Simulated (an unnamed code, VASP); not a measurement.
## Two plane-wave programs on MgO

```xyz
2
Lattice="0.0000 2.0595 2.0929 2.0595 0.0000 2.0929 2.0595 2.0595 0.0000" Properties=species:S:1:pos:R:3 pbc="T T T"
Mg    0.0000    0.0000    0.0000
O     2.0595    2.0595    2.0929
```

Change from the starting cell: strained cell.

Alike in both runs: functional LDA; k mesh 8 × 8 × 8; occupations gaussian, width 0.02 eV; no spin polarisation.

The unnamed code relaxed the structure, and its values are those at the end. VASP's run is a single point on that final structure, the one shown.

```csv
,VASP,unnamed code
version,VASP 6.6.1,unnamed code
potentials or method,"VASP PAW LDA potentials, release 64 (Mg, O), cutoff 600 eV","scalar-relativistic, plane waves, PAW"
valence electrons in the cell,8,16
```

```tsv
	VASP	unnamed code	unnamed code less VASP
gap on the k mesh at the Fermi level (eV)	5.15	5.15	+0.003
least direct gap on the mesh (eV)	5.15	5.15	+0.003
pressure (GPa)	0.4	2.6	+2.14
```

LDA's correlation is that of Perdew and Zunger in VASP and of Perdew and Wang (1992) in the unnamed code. VASP's potentials hold 8 valence electrons a cell and the unnamed code's 16, so a difference there can come from the potentials and not from the codes. The unnamed code's warnings: stress scf threshold loose.

Time and hardware:

- unnamed code: 0.43 s of wall time on 4 threads of an Arm Neoverse V1, started by `dft run input.yaml --threads 4 --pin off --max-ram 10240MiB --backend cpu --events-out ev --progress --plain --runs-dir out`.

Each time is that of a single run on a shared host, so it is rough. The unnamed code's time covers its whole relaxation. The unnamed code was a development build.
